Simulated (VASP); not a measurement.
# HfO2 in VASP: single point with PBE0

Aim: the single point of HfO2 with PBE0.

Everything below comes from runs of VASP 6.6.1. Logs are shortened: lines on timing, memory, paths and dates and some standing lists are left out, and cuts for length are marked.

### Step 1. The cell of the first run

The cell holds a slab with vacuum, 3 atoms: a = 3.232 Å, b = 3.232 Å, c = 29.276 Å, α = 90.00°, β = 90.00°, γ = 120.00°.

### Step 2. Single point, PBE0

POSCAR reads:

```
HfO2
1.0
    3.2321256661      0.0000000000      0.0000000000
   -1.6160628331      2.7991029351      0.0000000000
    0.0000000000      0.0000000000     29.2760023432
Hf O
1 2
Direct
    0.0000000000      0.0000000000      0.3074190217
    0.3333333333      0.6666666667      0.3401971081
    0.6666666667      0.3333333333      0.2746409353
```

INCAR.step1 reads:

```
ALGO = Normal
DIPOL = 0.5 0.5 0.307
EDIFF = 1E-5
ENCUT = 520
GGA = PE
IDIPOL = 3
ISIF = 2
ISMEAR = 0
LASPH = True
LCHARG = False
LDIPOL = True
LREAL = False
LWAVE = True
NBANDS = 18
NELM = 100
PREC = Accurate
SIGMA = 0.01
```

INCAR.step2 reads:

```
AEXX = 0.25
ALGO = Normal
DIPOL = 0.5 0.5 0.307
EDIFF = 1E-6
ENCUT = 520
GGA = PE
IDIPOL = 3
ISIF = 2
ISMEAR = 0
ISTART = 1
LASPH = True
LCHARG = False
LDIPOL = True
LHFCALC = True
LREAL = False
LWAVE = False
NBANDS = 18
NELM = 100
PREC = Accurate
PRECFOCK = Normal
SIGMA = 0.01
```

KPOINTS reads:

```
k-points
0
Gamma
  6 6 1
```

Potentials or basis: VASP PAW PBE potentials, release 64 (Hf_pv, O).

Run with:

```sh
$ cat potpaw_PBE.64/Hf_pv/POTCAR potpaw_PBE.64/O/POTCAR > POTCAR
$ cp INCAR.step1 INCAR
$ mpirun -np 1 vasp_std > vasp.out
$ cp INCAR.step2 INCAR
$ mpirun -np 1 vasp_std > vasp.out
```

OUTCAR:

```text
AEXX = 0.25
   EDIFF = 1E-6
   ENCUT = 520
   GGA = PE
   ISIF = 2
   ISMEAR = 0
   ISTART = 1
   LASPH = True
   LHFCALC = True
   LREAL = False
   NELM = 100
   PREC = Accurate
   PRECFOCK = Normal

 ion  position               nearest neighbor table
   1  0.000  0.000  0.307-   2 2.10   3 2.10   3 2.10   2 2.10   3 2.10   2 2.10
   2  0.333  0.667  0.340-   1 2.10   1 2.10   1 2.10
   3  0.667  0.333  0.275-   1 2.10   1 2.10   1 2.10

  LATTYP: Found a hexagonal cell.
 ALAT       =     3.2321256661
 C/A-ratio  =     9.0578168573

  Lattice vectors:

 A1 = (   3.2321256661,   0.0000000000,   0.0000000000)
 A2 = (  -1.6160628331,   2.7991029351,   0.0000000000)
 A3 = (   0.0000000000,   0.0000000000,  29.2760023432)

Analysis of symmetry for initial positions (statically):
=====================================================================
 Subroutine PRICEL returns:
 Original cell was already a primitive cell.

 Routine SETGRP: Setting up the symmetry group for a
 hexagonal supercell.

 Subroutine GETGRP returns: Found 12 space group operations
 (whereof  6 operations were pure point group operations)
 out of a pool of 24 trial point group operations.

The static configuration has the point symmetry C_3v.
 The point group associated with its full space group is D_3d.

Analysis of symmetry for dynamics (positions and initial velocities):
=====================================================================
 Subroutine PRICEL returns:
 Original cell was already a primitive cell.

 Routine SETGRP: Setting up the symmetry group for a
 hexagonal supercell.

 Subroutine GETGRP returns: Found 12 space group operations
 (whereof  6 operations were pure point group operations)
 out of a pool of 24 trial point group operations.

The dynamic configuration has the point symmetry C_3v.
 The point group associated with its full space group is D_3d.

 Subroutine INISYM returns: Found 12 space group operations
 (whereof  6 operations are pure point group operations),
 and found     1 'primitive' translations

----------------------------------------------------------------------------------------

                                     Primitive cell

  volume of cell :     264.8615

  direct lattice vectors                    reciprocal lattice vectors
     3.232125666  0.000000000  0.000000000     0.309393911  0.178628658  0.000000000
    -1.616062833  2.799102935  0.000000000     0.000000000  0.357257315  0.000000000
     0.000000000  0.000000000 29.276002343     0.000000000  0.000000000  0.034157669

  length of vectors
     3.232125666  3.232125666 29.276002343     0.357257315  0.357257315  0.034157669

  position of ions in fractional coordinates (direct lattice)
     0.000000000  0.000000000  0.307419022
     0.333333333  0.666666667  0.340197108
     0.666666667  0.333333333  0.274640935

  ion indices of the primitive-cell ions
   primitive index   ion index
                 1           1
                 2           2
                 3           3

----------------------------------------------------------------------------------------

 KPOINTS: k-points

Automatic generation of k-mesh.
 Grid dimensions read from file:
 generate k-points for:    6    6    1

 Generating k-lattice:

  Cartesian coordinates                     Fractional coordinates (reciprocal lattice)
     0.051565652  0.029771443  0.000000000     0.166666667  0.000000000  0.000000000
     0.000000000  0.059542886  0.000000000     0.000000000  0.166666667  0.000000000
     0.000000000  0.000000000  0.034157669     0.000000000  0.000000000  1.000000000

  Length of vectors
     0.059542886  0.059542886  0.034157669

  Shift w.r.t. Gamma in fractional coordinates (k-lattice)
     0.000000000  0.000000000  0.000000000

 Subroutine IBZKPT returns following result:
 ===========================================

 Found      7 irreducible k-points:

 Following reciprocal coordinates:
            Coordinates               Weight
  0.000000  0.000000  0.000000      1.000000
  0.166667 -0.000000  0.000000      6.000000
  0.333333  0.000000  0.000000      6.000000
  0.500000 -0.000000  0.000000      3.000000
  0.166667  0.166667  0.000000      6.000000
  0.333333  0.166667  0.000000     12.000000
  0.333333  0.333333  0.000000      2.000000
   k-points           NKPTS =      7   k-points in BZ     NKDIM =     36   number of bands    NBANDS=     18
   number of dos      NEDOS =    301   number of ions     NIONS =      3
   total plane-waves  NPLWV = 129024
   dimension x,y,z NGX =    24 NGY =   24 NGZ =  224
   dimension x,y,z NGXF=    48 NGYF=   48 NGZF=  448
   ions per type =               1   2
   NGX,Y,Z   is equivalent  to a cutoff of  12.34, 12.34, 12.72 a.u.
   NGXF,Y,Z  is equivalent  to a cutoff of  24.69, 24.69, 25.44 a.u.
 SYSTEM =  unknown system
   PREC   = accura    normal or accurate (medium, high low for compatibility)
   ISTART =      1    job   : 0-new  1-cont  2-samecut
   ICHARG =      0    charge: 1-file 2-atom 10-const
   ISPIN  =      1    spin polarized calculation?
   LNONCOLLINEAR =      F non collinear calculations
   LSORBIT =      F    spin-orbit coupling
   LASPH  =      T    aspherical Exc in radial PAW
   ENCUT  =  520.0 eV  38.22 Ry    6.18 a.u.   6.01  6.01 54.43*2*pi/ulx,y,z
   NELM   =    100;   NELMIN=  2; NELMDL=  0     # of ELM steps
   EDIFF  = 0.1E-05   stopping-criterion for ELM
   LREAL  =      F    real-space projection
   EDIFFG = 0.1E-04   stopping-criterion for IOM
   NSW    =      0    number of steps for IOM
   IBRION =     -1    ionic relax: 0-MD 1-quasi-New 2-CG
   NFREE  =      0    steps in history (QN), initial steepest desc. (CG)
   ISIF   =      2    stress and relaxation
   ISYM   =      3    0-nonsym 1-usesym 2-fastsym
   POTIM  = 0.5000    time-step for ionic-motion
   TEBEG  =    0.0;   TEEND  =   0.0 temperature during run
   PSTRESS=    0.0 pullay stress
   NELECT =      22.0000    total number of electrons
   NUPDOWN=      -1.0000    fix difference up-down
   EMIN   =  10.00;   EMAX   =-10.00  energy-range for DOS
   EFERMI =   0.00;   METHOD = LEGACY
   ISMEAR =     0;   SIGMA  =   0.01  broadening in eV -4-tet -1-fermi 0-gaus
   EFERMI_NEDOS =   21; number of points for ismear=-14 and -15
   IALGO  =     38    algorithm
   IMIX   =      1    mixing-type and parameters
     AMIX     =   0.40;   BMIX     =  1.00
     AMIX_MAG =   1.60;   BMIX_MAG =  1.00
  volume/ion in A,a.u.               =      88.29       595.79
  Fermi-wavevector in a.u.,A,eV,Ry     =   0.714293  1.349817  6.941880  0.510214
  Thomas-Fermi vector in A             =   1.802154
   LORBIT       =      0    0 simple, 1 ext, 2 COOP (PROOUT), +10 PAW based schemes
   GGA     = PE    functional components
   LHFCALC =     T    Hartree Fock is set to
   PRECFOCK=normal    Normal, Fast or Accurate (Low or Medium for compatibility)
   ENCUT4O =  -1.0   cutoff for four orbital integrals eV
   NKREDX  =     1    reduce k-point grid by
   NKREDY  =     1    reduce k-point grid by
   NKREDZ  =     1    reduce k-point grid by
   AEXX    =    0.2500 exact exchange contribution
   HFSCREEN=    0.0000 screening length (either q_TF or 0.3 A-1)
   HFSCREENC=   0.0000 screening length for correlation (either q_TF or 0.3 A-1)
   ENCUTFOCK=  -1.0 apply spherical cutoff to Coloumb kernel
   IVDW    =     0    specifies the selected vdW correction
   LEPSILON=     F    determine dielectric tensor
   LRPA    =     F    only Hartree local field effects (RPA)
 non-spin polarized calculation
 Gauss-broadening in eV      SIGMA  =   0.01
  energy-cutoff  :      520.00
  volume of cell :      264.86
 maximum number of plane-waves:      7236
  NGX = 20; NGY = 20; NGZ =180

 number of electron      22.0000009 magnetization

 dipolmoment           0.000000      0.000000     -0.000001 electrons x Angstroem

 Free energy of the ion-electron system (eV)
  ---------------------------------------------------
  ext. energy  EPLUGINS =         0.00000000
  ---------------------------------------------------
  free energy    TOTEN  =       -37.86550254 eV

  energy without entropy =      -37.86550254  energy(sigma->0) =      -37.86550254

 E-fermi :  -7.9377     XC(G=0):  -1.4425

 val. band max:       -8.0226351206   @ k =   0.1667   0.1667   0.0000
 cond. band min:      -0.6905026383   @ k =   0.5000  -0.0000   0.0000
 fundamental gap:      7.3321324823
 Fermi energy:        -7.9377338772

 k-point     1 :       0.0000    0.0000    0.0000
  band No.  band energies     occupation
      1     -38.5620      2.00000
      2     -38.0450      2.00000
      3     -38.0450      2.00000
      4     -26.7865      2.00000
      5     -24.7107      2.00000
      6     -11.9747      2.00000
[... 10 lines left out ...]
     17       1.6493      0.00000
     18       1.8226      0.00000

 k-point     2 :       0.1667   -0.0000    0.0000
  band No.  band energies     occupation
      1     -38.5108      2.00000
      2     -38.3039      2.00000
      3     -38.0901      2.00000
      4     -26.3232      2.00000
      5     -24.9903      2.00000
      6     -11.8178      2.00000
[... 10 lines left out ...]
     17       2.0494      0.00000
     18       2.2870      0.00000

 k-point     3 :       0.3333    0.0000    0.0000
  band No.  band energies     occupation
      1     -38.7852      2.00000
      2     -38.3960      2.00000
      3     -38.1787      2.00000
      4     -25.8585      2.00000
      5     -25.0532      2.00000
      6     -12.0659      2.00000
[... 10 lines left out ...]
     17       3.5925      0.00000
     18       3.7944      0.00000

 k-point     4 :       0.5000   -0.0000    0.0000
  band No.  band energies     occupation
      1     -39.0039      2.00000
      2     -38.3402      2.00000
      3     -38.2223      2.00000
      4     -26.0378      2.00000
      5     -24.6497      2.00000
      6     -12.6835      2.00000
[... 10 lines left out ...]
     17       5.2153      0.00000
     18       5.7798      0.00000

 k-point     5 :       0.1667    0.1667    0.0000
  band No.  band energies     occupation
      1     -38.6186      2.00000
      2     -38.4341      2.00000
      3     -38.2049      2.00000
      4     -25.6738      2.00000
      5     -25.3428      2.00000
      6     -11.4514      2.00000
[... 10 lines left out ...]
     17       3.0641      0.00000
     18       3.2799      0.00000

 k-point     6 :       0.3333    0.1667    0.0000
  band No.  band energies     occupation
      1     -38.8795      2.00000
      2     -38.3772      2.00000
      3     -38.3306      2.00000
      4     -25.7215      2.00000
      5     -24.9679      2.00000
      6     -12.0771      2.00000
[... 10 lines left out ...]
     17       5.1280      0.00000
     18       5.2047      0.00000

 k-point     7 :       0.3333    0.3333    0.0000
  band No.  band energies     occupation
      1     -38.6957      2.00000
      2     -38.6957      2.00000
      3     -38.3189      2.00000
      4     -25.2878      2.00000
      5     -25.2878      2.00000
      6     -11.2306      2.00000
[... 10 lines left out ...]
     17       6.3301      0.00000
     18       7.0769      0.00000

------------------------ aborting loop because EDIFF is reached ----------------------------------------

 vacuum level on the upper side and lower side of the slab       (xc-potential included)        -0.006        -0.006

  FORCE on cell =-STRESS in cart. coord.  units (eV):
  Direction    XX          YY          ZZ          XY          YZ          ZX
  --------------------------------------------------------------------------------------
  -------------------------------------------------------------------------------------
  Total       -1.0233675     -1.0233675     -0.7178157      0.0000000      0.0000000     -0.0000000
  in kB       -6.1904656     -6.1904656     -4.3421482      0.0000000      0.0000000     -0.0000000
  external PRESSURE =      -5.5743598 kB  Pullay stress =       0.0000000 kB

 VOLUME and BASIS-vectors are now :
 -----------------------------------------------------------------------------
  energy-cutoff  :      520.00
  volume of cell :      264.86
      direct lattice vectors                 reciprocal lattice vectors
     3.232125666  0.000000000  0.000000000     0.309393911  0.178628658  0.000000000
    -1.616062833  2.799102935  0.000000000     0.000000000  0.357257315  0.000000000
     0.000000000  0.000000000 29.276002343     0.000000000  0.000000000  0.034157669

 POSITION                                       TOTAL-FORCE (eV/Angst)
 -----------------------------------------------------------------------------------
      0.00000      0.00000      9.00000        -0.000000     -0.000000     -0.000000
     -0.00000      1.86607      9.95961         0.000000     -0.000000     -0.340812
      1.61606      0.93303      8.04039         0.000000      0.000000      0.340812
 -----------------------------------------------------------------------------------
    total drift:                                0.000000      0.000000     -0.000060

  FREE ENERGIE OF THE ION-ELECTRON SYSTEM (eV)
  ---------------------------------------------------
  free  energy   TOTEN  =       -37.8655025421 eV

  energy  without entropy=      -37.8655025421  energy(sigma->0) =      -37.86550254

 vacuum level on the upper side and lower side of the slab         1.365         1.365
```

Run time: 37 min. Hardware: 1 thread of Intel Xeon 8481C, shared host; peak memory 0.41 GiB.

Results:

```
Free energy            : -37.8655 eV
Largest force          : 0.341 eV/Å
Band gap on the k mesh : 7.33 eV (least direct gap 7.58 eV)
```

Forces on the atoms (eV/Å):
```
Hf   0.000  0.000  0.000
O    0.000  0.000 -0.341
O    0.000  0.000  0.341
```

Levels at points of the mesh, in eV from the valence-band top:
```csv
k point,band 8,band 9,band 10,band 11,band 12,band 13,band 14,band 15
"(0.00, 0.00, 0.00)",-3.50,-0.68,-0.26,-0.26,7.62,7.62,7.98,9.30
"(0.50, 0.00, 0.00)",-2.00,-1.36,-1.09,-0.45,7.33,8.60,9.81,12.50
```

Caveat: the PAW data sets were made with another functional, which shifts forces and pressure a little; spin-orbit coupling is left out, which moves the levels of the heavy elements.
